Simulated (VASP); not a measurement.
# Al in VASP: notebook, part 2 of 2

VASP 6.6.1.

**3. Single point, PBEsol**

The input, INCAR:

```
PREC     = Accurate       # precision mode
ENCUT    = 520            # plane-wave cutoff, eV
EDIFF    = 1E-6           # SCF threshold, eV
ISMEAR   = -1             # smearing method
SIGMA    = 0.1            # smearing width, eV
LREAL    = False          # projectors in reciprocal space
LASPH    = True           # aspherical terms in the spheres
NELM     = 60             # most SCF steps
ALGO     = Normal         # electronic algorithm
ISIF     = 2              # what is computed and relaxed
LWAVE    = False          # write WAVECAR
LCHARG   = False          # write CHGCAR
LDIPOL   = True         
IDIPOL   = 3            
DIPOL    = 0.5 0.5 0.500
GGA      = PS             # functional
NBANDS   = 16             # bands
```

The input, KPOINTS:

```
Automatic mesh
0
Gamma
  15 15 1
```

The input, POSCAR:

```
Al
1.0
    2.8395982910      0.0000000000      0.0000000000
   -1.4197991455      2.4591642566      0.0000000000
    0.0000000000      0.0000000000     25.2741000000
Al
5
Direct
    0.8333333333      0.1666666667      0.3142881639
    0.1666666667      0.8333333333      0.4074033804
    0.5000000000      0.5000000000      0.5000000114
    0.8333333333      0.1666666667      0.5925965672
    0.1666666667      0.8333333333      0.6857118771
```

Potentials or basis: VASP PAW PBE potentials, release 64 (Al).

Started as:

```
> cat potpaw_PBE.64/Al/POTCAR > POTCAR
> mpirun -np 1 vasp_std > vasp.out
```

OUTCAR:

```text
PREC = Accurate
   ENCUT = 520
   EDIFF = 1E-6
   ISMEAR = -1
   LREAL = False
   LASPH = True
   NELM = 60
   ISIF = 2
   GGA = PS

 ion  position               nearest neighbor table
   1  0.833  0.167  0.314-   2 2.87   2 2.87   2 2.87
   2  0.167  0.833  0.407-   3 2.86   3 2.86   3 2.86   1 2.87   1 2.87   1 2.87
   3  0.500  0.500  0.500-   4 2.86   4 2.86   4 2.86   2 2.86   2 2.86   2 2.86
   4  0.833  0.167  0.593-   3 2.86   3 2.86   3 2.86   5 2.87   5 2.87   5 2.87
   5  0.167  0.833  0.686-   4 2.87   4 2.87   4 2.87

  LATTYP: Found a hexagonal cell.
 ALAT       =     2.8395982910
 C/A-ratio  =     8.9005899462

  Lattice vectors:

 A1 = (   2.8395982910,   0.0000000000,   0.0000000000)
 A2 = (  -1.4197991455,   2.4591642566,   0.0000000000)
 A3 = (   0.0000000000,   0.0000000000,  25.2741000000)

Analysis of symmetry for initial positions (statically):
=====================================================================
 Subroutine PRICEL returns:
 Original cell was already a primitive cell.

 Routine SETGRP: Setting up the symmetry group for a
 hexagonal supercell.

 Subroutine GETGRP returns: Found 12 space group operations
 (whereof  4 operations were pure point group operations)
 out of a pool of 24 trial point group operations.

The static configuration has the point symmetry C_2h.
 The point group associated with its full space group is D_3d.

Analysis of symmetry for dynamics (positions and initial velocities):
=====================================================================
 Subroutine PRICEL returns:
 Original cell was already a primitive cell.

 Routine SETGRP: Setting up the symmetry group for a
 hexagonal supercell.

 Subroutine GETGRP returns: Found 12 space group operations
 (whereof  4 operations were pure point group operations)
 out of a pool of 24 trial point group operations.

The dynamic configuration has the point symmetry C_2h.
 The point group associated with its full space group is D_3d.

 Subroutine INISYM returns: Found 12 space group operations
 (whereof  4 operations are pure point group operations),
 and found     1 'primitive' translations

----------------------------------------------------------------------------------------

                                     Primitive cell

  volume of cell :     176.4900

  direct lattice vectors                    reciprocal lattice vectors
     2.839598291  0.000000000  0.000000000     0.352162488  0.203321107  0.000000000
    -1.419799146  2.459164257  0.000000000     0.000000000  0.406642215  0.000000000
     0.000000000  0.000000000 25.274100000     0.000000000  0.000000000  0.039566196

  length of vectors
     2.839598291  2.839598291 25.274100000     0.406642215  0.406642215  0.039566196

  position of ions in fractional coordinates (direct lattice)
     0.833333333  0.166666667  0.314288164
     0.166666667  0.833333333  0.407403380
     0.500000000  0.500000000  0.500000011
     0.833333333  0.166666667  0.592596567
     0.166666667  0.833333333  0.685711877

  ion indices of the primitive-cell ions
   primitive index   ion index
                 1           1
                 2           2
                 3           3
                 4           4
                 5           5

[... 55 lines left out ...]
   total plane-waves  NPLWV = 110592
   dimension x,y,z NGX =    24 NGY =   24 NGZ =  192
   dimension x,y,z NGXF=    48 NGYF=   48 NGZF=  384
   ions per type =               5
   NGX,Y,Z   is equivalent  to a cutoff of  14.05, 14.05, 12.63 a.u.
   NGXF,Y,Z  is equivalent  to a cutoff of  28.10, 28.10, 25.26 a.u.
 SYSTEM =  unknown system
   PREC   = accura    normal or accurate (medium, high low for compatibility)
   ISTART =      0    job   : 0-new  1-cont  2-samecut
   ICHARG =      2    charge: 1-file 2-atom 10-const
   ISPIN  =      1    spin polarized calculation?
   LNONCOLLINEAR =      F non collinear calculations
   LSORBIT =      F    spin-orbit coupling
   LASPH  =      T    aspherical Exc in radial PAW
   ENCUT  =  520.0 eV  38.22 Ry    6.18 a.u.   5.28  5.28 46.99*2*pi/ulx,y,z
   NELM   =     60;   NELMIN=  2; NELMDL= -5     # of ELM steps
   EDIFF  = 0.1E-05   stopping-criterion for ELM
   LREAL  =      F    real-space projection
   EDIFFG = 0.1E-04   stopping-criterion for IOM
   NSW    =      0    number of steps for IOM
   IBRION =     -1    ionic relax: 0-MD 1-quasi-New 2-CG
   NFREE  =      0    steps in history (QN), initial steepest desc. (CG)
   ISIF   =      2    stress and relaxation
   ISYM   =      2    0-nonsym 1-usesym 2-fastsym
   POTIM  = 0.5000    time-step for ionic-motion
   TEBEG  =    0.0;   TEEND  =   0.0 temperature during run
   PSTRESS=    0.0 pullay stress
   NELECT =      15.0000    total number of electrons
   NUPDOWN=      -1.0000    fix difference up-down
   EMIN   =  10.00;   EMAX   =-10.00  energy-range for DOS
   EFERMI =   0.00;   METHOD = LEGACY
   ISMEAR =    -1;   SIGMA  =   0.10  broadening in eV -4-tet -1-fermi 0-gaus
   EFERMI_NEDOS =   21; number of points for ismear=-14 and -15
   IALGO  =     38    algorithm
   IMIX   =      4    mixing-type and parameters
     AMIX     =   0.40;   BMIX     =  1.00
     AMIX_MAG =   1.60;   BMIX_MAG =  1.00
  volume/ion in A,a.u.               =      35.30       238.20
  Fermi-wavevector in a.u.,A,eV,Ry     =   0.719778  1.360183  7.048910  0.518080
  Thomas-Fermi vector in A             =   1.809061
   LORBIT       =      0    0 simple, 1 ext, 2 COOP (PROOUT), +10 PAW based schemes
   GGA     = PS    functional components
   LHFCALC =     F    Hartree Fock is set to
   AEXX    =    0.0000 exact exchange contribution
   IVDW    =     0    specifies the selected vdW correction
   LEPSILON=     F    determine dielectric tensor
   LRPA    =     F    only Hartree local field effects (RPA)
 non-spin polarized calculation
  energy-cutoff  :      520.00
  volume of cell :      176.49
 maximum number of plane-waves:      4785
 NGX is ok and might be reduce to    24

 dipolmoment           0.000000      0.000000     -0.000000 electrons x Angstroem

 number of electron      15.0000000 magnetization

 dipolmoment           0.000000      0.000000      0.000005 electrons x Angstroem

 Free energy of the ion-electron system (eV)
  ---------------------------------------------------
  ext. energy  EPLUGINS =         0.00000000
  ---------------------------------------------------
  free energy    TOTEN  =       -19.65462745 eV

  energy without entropy =      -19.58550911  energy(sigma->0) =      -19.62006828

 E-fermi :   1.5524     XC(G=0):  -5.4982

 val. band max:        1.4789468089   @ k =   0.3333   0.2667   0.0000
 cond. band min:       1.5548316694   @ k =   0.2000   0.0667   0.0000
 fundamental gap:      0.0758848605
 Fermi energy:         1.5523736050

 k-point     1 :       0.0000    0.0000    0.0000
  band No.  band energies     occupation
      1      -9.3998      2.00000
      2      -8.6944      2.00000
      3      -7.5866      2.00000
      4      -6.0870      2.00000
      5      -4.1872      2.00000
      6      -2.1299      2.00000
[... 433 lines left out ...]
      3      -2.0979      2.00000
      4      -2.0191      2.00000
      5      -1.1695      2.00000
      6      -0.8929      2.00000
[... 8 lines left out ...]
     15       4.4650      0.00000
     16       5.2101      0.00000

 [... further k-points ...]

------------------------ aborting loop because EDIFF is reached ----------------------------------------

 vacuum level on the upper side and lower side of the slab       (xc-potential included)        -0.126        -0.126

  FORCE on cell =-STRESS in cart. coord.  units (eV):
  Direction    XX          YY          ZZ          XY          YZ          ZX
  --------------------------------------------------------------------------------------
  -------------------------------------------------------------------------------------
  Total       -1.6380215     -1.6380215      0.0312458      0.0000000      0.0000000      0.0000000
  in kB      -14.8699680    -14.8699680      0.2836497      0.0000000      0.0000000      0.0000000
  external PRESSURE =      -9.8187621 kB  Pullay stress =       0.0000000 kB

 VOLUME and BASIS-vectors are now :
 -----------------------------------------------------------------------------
  energy-cutoff  :      520.00
  volume of cell :      176.49
      direct lattice vectors                 reciprocal lattice vectors
     2.839598291  0.000000000  0.000000000     0.352162488  0.203321107  0.000000000
    -1.419799146  2.459164257  0.000000000     0.000000000  0.406642215  0.000000000
     0.000000000  0.000000000 25.274100000     0.000000000  0.000000000  0.039566196

 POSITION                                       TOTAL-FORCE (eV/Angst)
 -----------------------------------------------------------------------------------
      2.12970      0.40986      7.94335         0.000000     -0.000000     -0.003548
     -0.70990      2.04930     10.29675        -0.000000     -0.000000     -0.000009
      0.70990      1.22958     12.63705         0.000000     -0.000000     -0.000000
      2.12970      0.40986     14.97734        -0.000000      0.000000      0.000009
     -0.70990      2.04930     17.33075         0.000000     -0.000000      0.003548
 -----------------------------------------------------------------------------------
    total drift:                               -0.000000      0.000000      0.000135

  FREE ENERGIE OF THE ION-ELECTRON SYSTEM (eV)
  ---------------------------------------------------
  free  energy   TOTEN  =       -19.6546274549 eV

  energy  without entropy=      -19.5855091109  energy(sigma->0) =      -19.62006828

 vacuum level on the upper side and lower side of the slab         5.627         5.627
```

Wall time 2.5 min (1 thread of AMD EPYC 7R43 (Zen 3), shared host); peak memory 0.28 GiB.

Results:

| Property | Result |
| --- | --- |
| Free energy | -19.6546 eV |
| Largest force | 0.004 eV/Å |
| Band gap on the k mesh | zero (an odd number of electrons rules out a gap without spin polarisation) |

Forces on the atoms (eV/Å):
```
Al   0.000  0.000 -0.004
Al   0.000  0.000  0.000
Al   0.000  0.000  0.000
Al   0.000  0.000  0.000
Al   0.000  0.000  0.004
```

Caveat: the PAW data sets were made with another functional, which shifts forces and pressure a little.

**4. Single point, PBEsol**

The input, INCAR:

```
SYSTEM = Al
  PREC = Accurate
  ENCUT = 520
  EDIFF = 1E-7
  ISMEAR = -1
  SIGMA = 0.1
  LREAL = .FALSE.
  LASPH = .TRUE.
  NELM = 60
  ALGO = Normal
  ISIF = 2
  LWAVE = .FALSE.
  LCHARG = .TRUE.
  LDIPOL = .TRUE.
  IDIPOL = 3
  DIPOL = 0.5 0.5 0.500
  GGA = PS
  LELF = .TRUE.
  LVHAR = .TRUE.
  LVACPOTAV = .TRUE.
  NBANDS = 16
```

The input, KPOINTS:

```
Automatic mesh
0
G
  15 15 1
  0 0 0
```

POSCAR is that of step 3.

Started as:

```
> cat potpaw_PBE.64/Al/POTCAR > POTCAR
> mpirun -np 1 vasp_std > vasp.out
```

It took 2.8 min on 1 thread of AMD EPYC 7R43 (Zen 3), shared host; peak memory 0.27 GiB.

The run converged. Its results:

| Quantity | Value |
| --- | --- |
| Free energy | -19.6546 eV |
| Largest force | 0.004 eV/Å |
| Band gap on the k mesh | zero (an odd number of electrons rules out a gap without spin polarisation) |

Forces in eV/Å, atoms in the order of the input:
```
Al   0.000  0.000 -0.004
Al   0.000  0.000  0.000
Al   0.000  0.000  0.000
Al   0.000  0.000  0.000
Al   0.000  0.000  0.004
```

Levels at points of the mesh, in eV from the Fermi level:
```csv
k point,band 4,band 5,band 6,band 7,band 8,band 9,band 10,band 11
"(0.00, 0.00, 0.00)",-7.64,-5.74,-3.68,-1.28,1.08,3.01,4.06,4.29
```

Caveat: the PAW data sets were made with another functional, which shifts forces and pressure a little.

**5. Single point, PBEsol**

The input, INCAR:

```
SYSTEM = Al
PREC = Accurate
ENCUT = 520
EDIFF = 1E-6
ISMEAR = -1
SIGMA = 0.1
LREAL = .FALSE.
LASPH = .TRUE.
NELM = 80
ALGO = Normal
ISIF = 2
LWAVE = .FALSE.
LCHARG = .FALSE.
LDIPOL = .TRUE.
IDIPOL = 3
DIPOL = 0.5 0.5 0.500
GGA = PS
NBANDS = 16
EFIELD = -0.2
```

The input, KPOINTS:

```
regular mesh
0
G
  15 15 1
  0 0 0
```

POSCAR is that of step 4.

Started as:

```
> cat potpaw_PBE.64/Al/POTCAR > POTCAR
> mpirun -np 1 vasp_std > vasp.out
```

It took 3.3 min on 1 thread of AMD EPYC 7R43 (Zen 3), shared host; peak memory 0.28 GiB.

Results (log left out):

```
Free energy            : -19.6646 eV
Largest force          : 0.006 eV/Å
Band gap on the k mesh : zero (an odd number of electrons rules out a gap without spin polarisation)
```

Forces in eV/Å, atoms in the order of the input:
```
Al   0.000  0.000 -0.003
Al   0.000  0.000 -0.002
Al   0.000  0.000  0.002
Al   0.000  0.000 -0.002
Al   0.000  0.000  0.006
```

Levels at points of the mesh, in eV from the Fermi level:
```csv
k point,band 5,band 6,band 7,band 8,band 9,band 10
"(0.00, 0.00, 0.00)",-5.74,-3.68,-1.28,1.08,2.93,3.77
```

Caveat: the PAW data sets were made with another functional, which shifts forces and pressure a little.

**6. The runs side by side**

```csv
cell,electric field (eV/Å),gap on the mesh (eV),largest force (eV/Å)
"as given, atomic positions A",-,none,0.11
"as given, atomic positions B",-,none,-
"as given, atomic positions B",-0.2 eV/Å,none,0.01
```

Alike in all rows: task single point; level PBEsol; potentials or basis VASP PAW PBE potentials, release 64 (Al); no spin polarisation; k mesh 15 × 15 × 1; cutoff (eV) 520; smearing fermi-dirac 0.1 eV.

Caveats: the PAW data sets were made with another functional, which shifts forces and pressure a little.

Total energies depend on the potentials used, so only differences within one code and one set of settings carry meaning.

The gap in the log of VASP goes by the Fermi energy; the results here count the filled bands.